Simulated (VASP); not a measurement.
# SnO2 in VASP: single point with PBE

Aim: the single point of SnO2 with PBE.

Program: VASP 6.6.1. These are calculated values, not measurements. Logs are shortened: lines on timing, memory, paths and dates and some standing lists are left out, and cuts for length are marked.

## Step 1: The cell of the first run

The cell holds a slab with vacuum, 18 atoms: a = 4.822 Å, b = 4.822 Å, c = 22.113 Å, α = 90.00°, β = 90.00°, γ = 90.00°.

## Step 2: Single point, PBE

File INCAR:

```
SYSTEM = SnO2
  ALGO = Normal
  DIPOL = 0.5 0.5 0.500
  EDIFF = 1E-6
  ENCUT = 520
  GGA = PE
  GGA_COMPAT = .False.
  IDIPOL = 3
  ISIF = 2
  ISMEAR = 0
  LASPH = .True.
  LCHARG = .False.
  LDIPOL = .True.
  LREAL = .False.
  LWAVE = .False.
  NBANDS = 93
  NELM = 120
  NELMDL = -8
  PREC = Accurate
  SIGMA = 0.03
```

File KPOINTS:

```
k-points
0
Gamma
  4 4 1
  0 0 0
```

File POSCAR:

```
SnO2
1.0
    4.8223398928      0.0000000000      0.0000000000
    0.0000000000      4.8223398928      0.0000000000
    0.0000000000      0.0000000000     22.1130561089
Sn O
6 12
Direct
    0.0000000000      0.0000000000      0.3272624207
    0.5000000000      0.5000000000      0.3820573134
    0.0000000000      0.0000000000      0.4689937075
    0.5000000000      0.5000000000      0.5310063132
    0.0000000000      0.0000000000      0.6179427048
    0.5000000000      0.5000000000      0.6727375700
    0.7137318255      0.7137318255      0.3108566611
    0.2862681745      0.2862681745      0.3108566611
    0.7998045336      0.2001954664      0.3942479247
    0.2001954664      0.7998045336      0.3942479247
    0.6948053063      0.6948053063      0.4599791935
    0.3051946937      0.3051946937      0.4599791935
    0.8051946624      0.1948053376      0.5400208074
    0.1948053376      0.8051946624      0.5400208074
    0.7001954502      0.7001954502      0.6057520682
    0.2998045498      0.2998045498      0.6057520682
    0.7862681558      0.2137318442      0.6891433305
    0.2137318442      0.7862681558      0.6891433305
```

Potentials or basis: VASP PAW PBE potentials, release 64 (Sn_d, O).

Command:

```console
cat potpaw_PBE.64/Sn_d/POTCAR potpaw_PBE.64/O/POTCAR > POTCAR
mpirun -np 1 vasp_std > vasp.out
```

OUTCAR:

```text
SYSTEM = SnO2
   EDIFF = 1E-6
   ENCUT = 520
   GGA = PE
   ISIF = 2
   ISMEAR = 0
   LASPH = .True.
   LREAL = .False.
   NELM = 120
   NELMDL = -8
   PREC = Accurate

 ion  position               nearest neighbor table
   1  0.000  0.000  0.327-   7 1.99   8 1.99   9 2.01  10 2.01   3 3.13   2 3.62   2 3.62   2 3.62
                             2 3.62
   2  0.500  0.500  0.382-   9 2.06  10 2.06   7 2.15   8 2.15  11 2.18  12 2.18   4 3.29   1 3.62
                             1 3.62   1 3.62   1 3.62
   3  0.000  0.000  0.469-  13 2.06  14 2.06  11 2.09  12 2.09   9 2.14  10 2.14   1 3.13   5 3.29
                             4 3.68   4 3.68   4 3.68   4 3.68
   4  0.500  0.500  0.531-  11 2.06  12 2.06  13 2.09  14 2.09  15 2.14  16 2.14   6 3.13   2 3.29
                             3 3.68   3 3.68   3 3.68   3 3.68
   5  0.000  0.000  0.618-  15 2.06  16 2.06  17 2.15  18 2.15  13 2.18  14 2.18   3 3.29   6 3.62
                             6 3.62   6 3.62   6 3.62
   6  0.500  0.500  0.673-  17 1.99  18 1.99  15 2.01  16 2.01   4 3.13   5 3.62   5 3.62   5 3.62
                             5 3.62
   7  0.714  0.714  0.311-   1 1.99   2 2.15
   8  0.286  0.286  0.311-   1 1.99   2 2.15
   9  0.800  0.200  0.394-   1 2.01   2 2.06   3 2.14
  10  0.200  0.800  0.394-   1 2.01   2 2.06   3 2.14
  11  0.695  0.695  0.460-   4 2.06   3 2.09   2 2.18
  12  0.305  0.305  0.460-   4 2.06   3 2.09   2 2.18
  13  0.805  0.195  0.540-   3 2.06   4 2.09   5 2.18
  14  0.195  0.805  0.540-   3 2.06   4 2.09   5 2.18
  15  0.700  0.700  0.606-   6 2.01   5 2.06   4 2.14
  16  0.300  0.300  0.606-   6 2.01   5 2.06   4 2.14
  17  0.786  0.214  0.689-   6 1.99   5 2.15
  18  0.214  0.786  0.689-   6 1.99   5 2.15

  LATTYP: Found a simple tetragonal cell.
 ALAT       =     4.8223398928
 C/A-ratio  =     4.5855449015

  Lattice vectors:

 A1 = (   4.8223398928,   0.0000000000,   0.0000000000)
 A2 = (   0.0000000000,   4.8223398928,   0.0000000000)
 A3 = (   0.0000000000,   0.0000000000,  22.1130561089)

Analysis of symmetry for initial positions (statically):
=====================================================================
 Subroutine PRICEL returns:
 Original cell was already a primitive cell.

 Routine SETGRP: Setting up the symmetry group for a
 simple tetragonal supercell.

 Subroutine GETGRP returns: Found  8 space group operations
 (whereof  4 operations were pure point group operations)
 out of a pool of 16 trial point group operations.

The static configuration has the point symmetry C_2v.
 The point group associated with its full space group is D_2d.

Analysis of symmetry for dynamics (positions and initial velocities):
=====================================================================
 Subroutine PRICEL returns:
 Original cell was already a primitive cell.

 Routine SETGRP: Setting up the symmetry group for a
 simple tetragonal supercell.

 Subroutine GETGRP returns: Found  8 space group operations
 (whereof  4 operations were pure point group operations)
 out of a pool of 16 trial point group operations.

The dynamic configuration has the point symmetry C_2v.
 The point group associated with its full space group is D_2d.

 Subroutine INISYM returns: Found  8 space group operations
 (whereof  4 operations are pure point group operations),
 and found     1 'primitive' translations

----------------------------------------------------------------------------------------

                                     Primitive cell

  volume of cell :     514.2383

  direct lattice vectors                    reciprocal lattice vectors
     4.822339893  0.000000000  0.000000000     0.207368212  0.000000000  0.000000000
     0.000000000  4.822339893  0.000000000     0.000000000  0.207368212  0.000000000
     0.000000000  0.000000000 22.113056109     0.000000000  0.000000000  0.045222153

  length of vectors
     4.822339893  4.822339893 22.113056109     0.207368212  0.207368212  0.045222153

  position of ions in fractional coordinates (direct lattice)
     0.000000000  0.000000000  0.327262421
     0.500000000  0.500000000  0.382057313
     0.000000000  0.000000000  0.468993707
     0.500000000  0.500000000  0.531006313
     0.000000000  0.000000000  0.617942705
     0.500000000  0.500000000  0.672737570
[... 10 lines left out ...]
     0.786268156  0.213731844  0.689143331
     0.213731844  0.786268156  0.689143331

  ion indices of the primitive-cell ions
   primitive index   ion index
                 1           1
                 2           2
                 3           3
                 4           4
                 5           5
                 6           6
[... 10 lines left out ...]
                17          17
                18          18

----------------------------------------------------------------------------------------

 KPOINTS: k-points

Automatic generation of k-mesh.
 Grid dimensions read from file:
 generate k-points for:    4    4    1

 Generating k-lattice:

  Cartesian coordinates                     Fractional coordinates (reciprocal lattice)
     0.051842053  0.000000000  0.000000000     0.250000000  0.000000000  0.000000000
     0.000000000  0.051842053  0.000000000     0.000000000  0.250000000  0.000000000
     0.000000000  0.000000000  0.045222153     0.000000000  0.000000000  1.000000000

  Length of vectors
     0.051842053  0.051842053  0.045222153

  Shift w.r.t. Gamma in fractional coordinates (k-lattice)
     0.000000000  0.000000000  0.000000000

 Subroutine IBZKPT returns following result:
 ===========================================

 Found      6 irreducible k-points:

 Following reciprocal coordinates:
            Coordinates               Weight
  0.000000  0.000000  0.000000      1.000000
  0.250000  0.000000  0.000000      4.000000
  0.500000  0.000000  0.000000      2.000000
  0.250000  0.250000  0.000000      4.000000
  0.500000  0.250000  0.000000      4.000000
  0.500000  0.500000  0.000000      1.000000
   k-points           NKPTS =      6   k-points in BZ     NKDIM =      6   number of bands    NBANDS=     93
   number of dos      NEDOS =    301   number of ions     NIONS =     18
   total plane-waves  NPLWV = 217728
   dimension x,y,z NGX =    36 NGY =   36 NGZ =  168
   dimension x,y,z NGXF=    72 NGYF=   72 NGZF=  336
   ions per type =               6  12
   NGX,Y,Z   is equivalent  to a cutoff of  12.41, 12.41, 12.63 a.u.
   NGXF,Y,Z  is equivalent  to a cutoff of  24.82, 24.82, 25.26 a.u.
 SYSTEM =  SnO2
   PREC   = accura    normal or accurate (medium, high low for compatibility)
   ISTART =      0    job   : 0-new  1-cont  2-samecut
   ICHARG =      2    charge: 1-file 2-atom 10-const
   ISPIN  =      1    spin polarized calculation?
   LNONCOLLINEAR =      F non collinear calculations
   LSORBIT =      F    spin-orbit coupling
   LASPH  =      T    aspherical Exc in radial PAW
   ENCUT  =  520.0 eV  38.22 Ry    6.18 a.u.   8.97  8.97 41.12*2*pi/ulx,y,z
   NELM   =    120;   NELMIN=  2; NELMDL= -8     # of ELM steps
   EDIFF  = 0.1E-05   stopping-criterion for ELM
   LREAL  =      F    real-space projection
   EDIFFG = 0.1E-04   stopping-criterion for IOM
   NSW    =      0    number of steps for IOM
   IBRION =     -1    ionic relax: 0-MD 1-quasi-New 2-CG
   NFREE  =      0    steps in history (QN), initial steepest desc. (CG)
   ISIF   =      2    stress and relaxation
   ISYM   =      2    0-nonsym 1-usesym 2-fastsym
   POTIM  = 0.5000    time-step for ionic-motion
   TEBEG  =    0.0;   TEEND  =   0.0 temperature during run
   PSTRESS=    0.0 pullay stress
   NELECT =     156.0000    total number of electrons
   NUPDOWN=      -1.0000    fix difference up-down
   EMIN   =  10.00;   EMAX   =-10.00  energy-range for DOS
   EFERMI =   0.00;   METHOD = LEGACY
   ISMEAR =     0;   SIGMA  =   0.03  broadening in eV -4-tet -1-fermi 0-gaus
   EFERMI_NEDOS =   21; number of points for ismear=-14 and -15
   IALGO  =     38    algorithm
   IMIX   =      4    mixing-type and parameters
     AMIX     =   0.40;   BMIX     =  1.00
     AMIX_MAG =   1.60;   BMIX_MAG =  1.00
  volume/ion in A,a.u.               =      28.57       192.79
  Fermi-wavevector in a.u.,A,eV,Ry     =   1.100006  2.078709 16.463217  1.210012
  Thomas-Fermi vector in A             =   2.236410
   LORBIT       =      0    0 simple, 1 ext, 2 COOP (PROOUT), +10 PAW based schemes
   GGA     = PE    functional components
   LHFCALC =     F    Hartree Fock is set to
   AEXX    =    0.0000 exact exchange contribution
   IVDW    =     0    specifies the selected vdW correction
   LEPSILON=     F    determine dielectric tensor
   LRPA    =     F    only Hartree local field effects (RPA)
 non-spin polarized calculation
 Gauss-broadening in eV      SIGMA  =   0.03
  energy-cutoff  :      520.00
  volume of cell :      514.24
 maximum number of plane-waves:     13920
 NGX is ok and might be reduce to    36
   NGX = 17   NGY = 17   NGZ = 83

 dipolmoment           0.000000      0.000000      0.000000 electrons x Angstroem

 number of electron     156.0000109 magnetization

 dipolmoment           0.000000      0.000000     -0.000001 electrons x Angstroem

 Free energy of the ion-electron system (eV)
  ---------------------------------------------------
  ext. energy  EPLUGINS =         0.00000000
  ---------------------------------------------------
  free energy    TOTEN  =      -106.88524129 eV

  energy without entropy =     -106.88524129  energy(sigma->0) =     -106.88524129

 E-fermi :  -1.0761     XC(G=0):  -5.4947

 val. band max:       -1.2412626489   @ k =   0.0000   0.0000   0.0000
 cond. band min:      -0.7572824875   @ k =   0.0000   0.0000   0.0000
 fundamental gap:      0.4839801614
 Fermi energy:        -1.0760568981

 k-point     1 :       0.0000    0.0000    0.0000
  band No.  band energies     occupation
      1     -22.3295      2.00000
      2     -22.2895      2.00000
      3     -22.2218      2.00000
      4     -22.2217      2.00000
      5     -21.9418      2.00000
      6     -21.8047      2.00000
[... 547 lines left out ...]
     89       6.4067      0.00000
     90       6.4067      0.00000
 [bands above 90 left out]

------------------------ aborting loop because EDIFF is reached ----------------------------------------

 vacuum level on the upper side and lower side of the slab       (xc-potential included)        -0.131        -0.131

  FORCE on cell =-STRESS in cart. coord.  units (eV):
  Direction    XX          YY          ZZ          XY          YZ          ZX
  --------------------------------------------------------------------------------------
  -------------------------------------------------------------------------------------
  Total       -5.6259849     -5.6259849      0.8294016     -0.0000000      0.0000000      0.0000000
  in kB      -17.5284995    -17.5284995      2.5841103     -0.0000000      0.0000000      0.0000000
  external PRESSURE =     -10.8242962 kB  Pullay stress =       0.0000000 kB

 VOLUME and BASIS-vectors are now :
 -----------------------------------------------------------------------------
  energy-cutoff  :      520.00
  volume of cell :      514.24
      direct lattice vectors                 reciprocal lattice vectors
     4.822339893  0.000000000  0.000000000     0.207368212  0.000000000  0.000000000
     0.000000000  4.822339893  0.000000000     0.000000000  0.207368212  0.000000000
     0.000000000  0.000000000 22.113056109     0.000000000  0.000000000  0.045222153

 POSITION                                       TOTAL-FORCE (eV/Angst)
 -----------------------------------------------------------------------------------
      0.00000      0.00000      7.23677        -0.000000      0.000000     -0.057071
      2.41117      2.41117      8.44845        -0.000000      0.000000      0.004068
      0.00000      0.00000     10.37088        -0.000000      0.000000     -0.052071
      2.41117      2.41117     11.74217        -0.000000      0.000000      0.052071
      0.00000      0.00000     13.66460        -0.000000      0.000000     -0.004068
      2.41117      2.41117     14.87628        -0.000000      0.000000      0.057071
[... 10 lines left out ...]
      3.79165      1.03069     15.23907         0.032663     -0.032663      0.053290
      1.03069      3.79165     15.23907        -0.032663      0.032663      0.053290
 -----------------------------------------------------------------------------------
    total drift:                                0.000000      0.000000      0.000510

  FREE ENERGIE OF THE ION-ELECTRON SYSTEM (eV)
  ---------------------------------------------------
  free  energy   TOTEN  =      -106.8852412940 eV

  energy  without entropy=     -106.8852412940  energy(sigma->0) =     -106.88524129

 vacuum level on the upper side and lower side of the slab         5.189         5.189
```

Run time: 15 min. Hardware: 1 thread of Oxide Virtual Turin-like, shared host; peak memory 0.54 GiB.

What came out:

- Free energy: -106.8852 eV
- Largest force: 0.071 eV/Å
- Band gap on the k mesh: 0.48 eV

Forces in eV/Å, atoms in the order of the input:
```
Sn   0.000  0.000 -0.057
Sn   0.000  0.000  0.004
Sn   0.000  0.000 -0.052
Sn   0.000  0.000  0.052
Sn   0.000  0.000 -0.004
Sn   0.000  0.000  0.057
O   -0.033 -0.033 -0.053
O    0.033  0.033 -0.053
O   -0.010  0.010  0.030
O    0.010 -0.010  0.030
O    0.028  0.028 -0.017
O   -0.028 -0.028 -0.017
O   -0.028  0.028  0.017
O    0.028 -0.028  0.017
O    0.010  0.010 -0.030
O   -0.010 -0.010 -0.030
O    0.033 -0.033  0.053
O   -0.033  0.033  0.053
```

Levels at points of the mesh, in eV from the valence-band top:
| k point | band 75 | band 76 | band 77 | band 78 | band 79 | band 80 | band 81 | band 82 |
| --- | --- | --- | --- | --- | --- | --- | --- | --- |
| (0.00, 0.00, 0.00) | -0.46 | -0.39 | -0.39 | 0.00 | 0.48 | 1.11 | 3.04 | 4.48 |
| (0.50, 0.00, 0.00) | -0.55 | -0.55 | -0.46 | -0.46 | 2.72 | 2.72 | 4.07 | 4.07 |
| (0.50, 0.50, 0.00) | -0.58 | -0.58 | -0.16 | -0.16 | 1.85 | 1.85 | 4.15 | 4.15 |

Caveat: semilocal functionals underestimate gaps, and a narrow one can read as zero; spin-orbit coupling is left out, which moves the levels of the heavy elements.
